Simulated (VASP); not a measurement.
# TaAl (P1) in VASP: density of states with PBE

Aim: the density of states of TaAl with PBE.

Program: VASP 6.6.1. These are calculated values, not measurements. Logs are shortened: lines on timing, memory, paths and dates and some standing lists are left out, and cuts for length are marked.

## (1) The cell of the first run

The typed cell holds 2 atoms: a = 3.040 Å, b = 3.109 Å, c = 3.135 Å, α = 86.12°, β = 89.75°, γ = 89.89°.

## (2) Density of states, PBE

POSCAR reads:

```
TaAl
1.0
    3.0402720000      0.0028260000      0.0066820000
    0.0028260000      3.1075540000      0.1056180000
    0.0066820000      0.1056180000      3.1334930000
Ta Al
1 1
Direct
    0.4904050000      0.4806830000      0.5111080000
    0.0797810000      0.9746580000      0.0489010000
```

INCAR.step1 reads:

```
SYSTEM = TaAl
PREC = Accurate
ENCUT = 400
EDIFF = 1E-6
ISMEAR = -1
SIGMA = 0.1
LREAL = .FALSE.
LASPH = .TRUE.
NELM = 120
ALGO = Normal
ISIF = 2
LWAVE = .FALSE.
LCHARG = .TRUE.
LMAXMIX = 4
GGA = PE
NBANDS = 14
GGA_COMPAT = .FALSE.
NEDOS = 2001
LORBIT = 11
```

KPOINTS.step1 reads:

```
Automatic mesh
0
Gamma
  6 6 6
  0.5 0.5 0
```

INCAR.step2 reads:

```
SYSTEM = TaAl
PREC = Accurate
ENCUT = 400
EDIFF = 1E-6
ISMEAR = -5
SIGMA = 0.1
LREAL = .FALSE.
LASPH = .TRUE.
NELM = 120
ALGO = Normal
ISIF = 2
LWAVE = .FALSE.
LCHARG = .FALSE.
LMAXMIX = 4
GGA = PE
LORBIT = 10
NEDOS = 2001
ICHARG = 11
GGA_COMPAT = .FALSE.
```

KPOINTS.step2 reads:

```
Automatic mesh
0
G
  9 9 9
  0 0 0
```

Potentials or basis: VASP PAW PBE potentials, release 64 (Ta_pv, Al).

Started as:

```console
$ cat potpaw_PBE.64/Ta_pv/POTCAR potpaw_PBE.64/Al/POTCAR > POTCAR
$ cp INCAR.step1 INCAR
$ cp KPOINTS.step1 KPOINTS
$ mpirun -np 1 vasp_std > vasp.out
$ cp INCAR.step2 INCAR
$ cp KPOINTS.step2 KPOINTS
$ mpirun -np 1 vasp_std > vasp.out
```

OUTCAR:

```text
SYSTEM = TaAl
   PREC = Accurate
   ENCUT = 400
   EDIFF = 1E-6
   ISMEAR = -5
   LREAL = .FALSE.
   LASPH = .TRUE.
   NELM = 120
   ISIF = 2
   GGA = PE
   LORBIT = 10
   ICHARG = 11

 ion  position               nearest neighbor table
   1  0.490  0.481  0.511-   2 2.39   2 2.54   2 2.55   2 2.66   2 2.71   2 2.84   2 2.86   2 2.97

   2  0.080  0.975  0.049-   1 2.39   1 2.54   1 2.55   1 2.66   1 2.71   1 2.84   1 2.86   1 2.97

  LATTYP: Found a triclinic cell.
 ALAT       =     3.1352796035
 B/A-ratio  =     0.9917296080
 C/A-ratio  =     0.9697000079
 COS(alpha) =     0.0019125072
 COS(beta)  =     0.0043591070
 COS(gamma) =     0.0676179500

  Lattice vectors:

 A1 = (  -0.0066820000,  -0.1056180000,  -3.1334930000)
 A2 = (  -0.0028260000,  -3.1075540000,  -0.1056180000)
 A3 = (  -3.0402720000,  -0.0028260000,  -0.0066820000)

Analysis of symmetry for initial positions (statically):
=====================================================================
 Subroutine PRICEL returns:
 Original cell was already a primitive cell.

 Routine SETGRP: Setting up the symmetry group for a
 triclinic supercell.

 Subroutine GETGRP returns: Found  1 space group operations
 (whereof  1 operations were pure point group operations)
 out of a pool of  2 trial point group operations.

The static configuration has the point symmetry C_1 .

Analysis of symmetry for dynamics (positions and initial velocities):
=====================================================================
 Subroutine PRICEL returns:
 Original cell was already a primitive cell.

 Routine SETGRP: Setting up the symmetry group for a
 triclinic supercell.

 Subroutine GETGRP returns: Found  1 space group operations
 (whereof  1 operations were pure point group operations)
 out of a pool of  2 trial point group operations.

The dynamic configuration has the point symmetry C_1 .

 Subroutine INISYM returns: Found  1 space group operations
 (whereof  1 operations are pure point group operations),
 and found     1 'primitive' translations

----------------------------------------------------------------------------------------

                                     Primitive cell

  volume of cell :      29.5706

  direct lattice vectors                    reciprocal lattice vectors
     3.040272000  0.002826000  0.006682000     0.328919716 -0.000275595 -0.000692114
     0.002826000  3.107554000  0.105618000    -0.000275595  0.322165800 -0.010858383
[... 95 lines left out ...]
   POTIM  = 0.5000    time-step for ionic-motion
   TEBEG  =    0.0;   TEEND  =   0.0 temperature during run
   PSTRESS=    0.0 pullay stress
   NELECT =      14.0000    total number of electrons
   NUPDOWN=      -1.0000    fix difference up-down
   EMIN   =  10.00;   EMAX   =-10.00  energy-range for DOS
   EFERMI =   0.00;   METHOD = LEGACY
   ISMEAR =    -5;   SIGMA  =   0.10  broadening in eV -4-tet -1-fermi 0-gaus
   EFERMI_NEDOS =   21; number of points for ismear=-14 and -15
   IALGO  =     38    algorithm
   IMIX   =      4    mixing-type and parameters
     AMIX     =   0.40;   BMIX     =  1.00
     AMIX_MAG =   1.60;   BMIX_MAG =  1.00
  volume/ion in A,a.u.               =      14.79        99.78
  Fermi-wavevector in a.u.,A,eV,Ry     =   1.275942  2.411181 22.150667  1.628028
  Thomas-Fermi vector in A             =   2.408626
   LORBIT       =     10    0 simple, 1 ext, 2 COOP (PROOUT), +10 PAW based schemes
   GGA     = PE    functional components
   LHFCALC =     F    Hartree Fock is set to
   AEXX    =    0.0000 exact exchange contribution
   IVDW    =     0    specifies the selected vdW correction
   LEPSILON=     F    determine dielectric tensor
   LRPA    =     F    only Hartree local field effects (RPA)
 non-spin polarized calculation
 Fermi weights with tetrahedron method with Bloechl corrections
  energy-cutoff  :      400.00
  volume of cell :       29.57
 maximum number of plane-waves:       550

 number of electron      13.9999999 magnetization

 Free energy of the ion-electron system (eV)
  ---------------------------------------------------
  ext. energy  EPLUGINS =         0.00000000
  ---------------------------------------------------
  free energy    TOTEN  =       -14.60167522 eV

  energy without entropy =      -14.60167522  energy(sigma->0) =      -14.60167522

 E-fermi :   8.4226     XC(G=0): -12.1674

 val. band max:        8.5998239861   @ k =  -0.3333   0.3333   0.4444
 cond. band min:       8.1736308434   @ k =   0.4444   0.2222   0.2222
 fundamental gap:     -0.4261931427
 Fermi energy:         8.4225856521

 k-point     1 :       0.0000    0.0000    0.0000
  band No.  band energies     occupation
      1     -25.6637      2.00000
      2     -25.5859      2.00000
      3     -25.5212      2.00000
      4      -2.3328      2.00000
      5       5.1749      2.00000
      6       5.2681      2.00000
      7      10.7718      0.00000
      8      11.0583      0.00000
      9      11.5709      0.00000
     10      13.0274      0.00000
     11      13.2676      0.00000
[... 309 lines left out ...]
 k-point    24 :      -0.0000    0.3333   -0.0000
  band No.  band energies     occupation
      1     -25.9182      2.00000
      2     -25.6248      2.00000
      3     -25.4937      2.00000
      4      -0.2344      2.00000
      5       4.1754      2.00000
      6       6.0308      2.00000
      7       8.1414      1.93667
      8       8.8290     -0.09504
      9      11.6629      0.00000
     10      12.1386      0.00000
     11      15.1821      0.00000

 [... further k-points ...]
[... 5 lines left out ...]
  --------------------------------------------------------------------------------------
  -------------------------------------------------------------------------------------
  Total        4.3895046      6.7644674      5.9940762     -0.3193260     -1.7376693      0.8258937
  in kB      237.8298675    366.5088717    324.7679369    -17.3015539    -94.1494977     44.7481475
  external PRESSURE =     309.7022254 kB  Pullay stress =       0.0000000 kB

 VOLUME and BASIS-vectors are now :
 -----------------------------------------------------------------------------
  energy-cutoff  :      400.00
  volume of cell :       29.57
      direct lattice vectors                 reciprocal lattice vectors
     3.040272000  0.002826000  0.006682000     0.328919716 -0.000275595 -0.000692114
     0.002826000  3.107554000  0.105618000    -0.000275595  0.322165800 -0.010858383
     0.006682000  0.105618000  3.133493000    -0.000692114 -0.010858383  0.319500144

 POSITION                                       TOTAL-FORCE (eV/Angst)
 -----------------------------------------------------------------------------------
      1.49574      1.54912      1.65560         2.839161     -0.570795      1.579975
      0.24564      3.03419      0.25671        -2.839161      0.570795     -1.579975
 -----------------------------------------------------------------------------------
    total drift:                                0.011527     -0.000656     -0.011537

  FREE ENERGIE OF THE ION-ELECTRON SYSTEM (eV)
  ---------------------------------------------------
  free  energy   TOTEN  =       -14.6016752210 eV

  energy  without entropy=      -14.6016752210  energy(sigma->0) =      -14.60167522

 total charge

# of ion       s       p       d       tot
------------------------------------------
    1        0.367   6.176   2.568   9.111
    2        0.444   0.488   0.000   0.932
--------------------------------------------------
tot          0.811   6.664   2.568  10.043
```

OUTCAR.step1:

```text
SYSTEM = TaAl
   PREC = Accurate
   ENCUT = 400
   EDIFF = 1E-6
   ISMEAR = -1
   LREAL = .FALSE.
   LASPH = .TRUE.
   NELM = 120
   ISIF = 2
   GGA = PE
   LORBIT = 11

 ion  position               nearest neighbor table
[... 633 lines left out ...]

  FREE ENERGIE OF THE ION-ELECTRON SYSTEM (eV)
  ---------------------------------------------------
  free  energy   TOTEN  =       -14.6249784296 eV

  energy  without entropy=      -14.5743679338  energy(sigma->0) =      -14.59967318

 total charge

# of ion       s       p       d       tot
------------------------------------------
    1        0.366   6.175   2.576   9.117
    2        0.444   0.485   0.000   0.929
--------------------------------------------------
tot          0.810   6.661   2.576  10.046
```

OSZICAR.step1:

```text
N       E                     dE             d eps       ncg     rms          rms(c)
DAV:   1     0.613145202223E+02    0.61315E+02   -0.63104E+03  3088   0.756E+02
DAV:   2    -0.139078561370E+02   -0.75222E+02   -0.72144E+02  3630   0.217E+02
DAV:   3    -0.152873493975E+02   -0.13795E+01   -0.13682E+01  3810   0.280E+01
DAV:   4    -0.152973095489E+02   -0.99602E-02   -0.99581E-02  3516   0.265E+00
DAV:   5    -0.152974669995E+02   -0.15745E-03   -0.15745E-03  3960   0.325E-01    0.162E+01
DAV:   6    -0.147258999430E+02    0.57157E+00   -0.67982E-01  3288   0.773E+00    0.742E+00
DAV:   7    -0.146338356884E+02    0.92064E-01   -0.19873E-01  3636   0.393E+00    0.145E+00
DAV:   8    -0.146251048406E+02    0.87308E-02   -0.12700E-02  3480   0.809E-01    0.329E-01
DAV:   9    -0.146249865191E+02    0.11832E-03   -0.37888E-04  3864   0.173E-01    0.134E-01
DAV:  10    -0.146249791474E+02    0.73717E-05   -0.49718E-05  3648   0.614E-02    0.258E-02
DAV:  11    -0.146249784296E+02    0.71774E-06   -0.53976E-06  3840   0.175E-02
   1 F= -.14624978E+02 E0= -.14599673E+02  d E =-.506105E-01
```

Wall time 74 s (1 thread of Intel Xeon 8259CL, shared host); peak memory 0.2 GiB.

What came out:

```
Valence electrons inside the program's atomic spheres : Ta 9.11; Al 0.93
```

Caveat: spin-orbit coupling is left out, which moves the levels of the heavy elements; tetrahedron occupations give inexact forces and stress in metals.
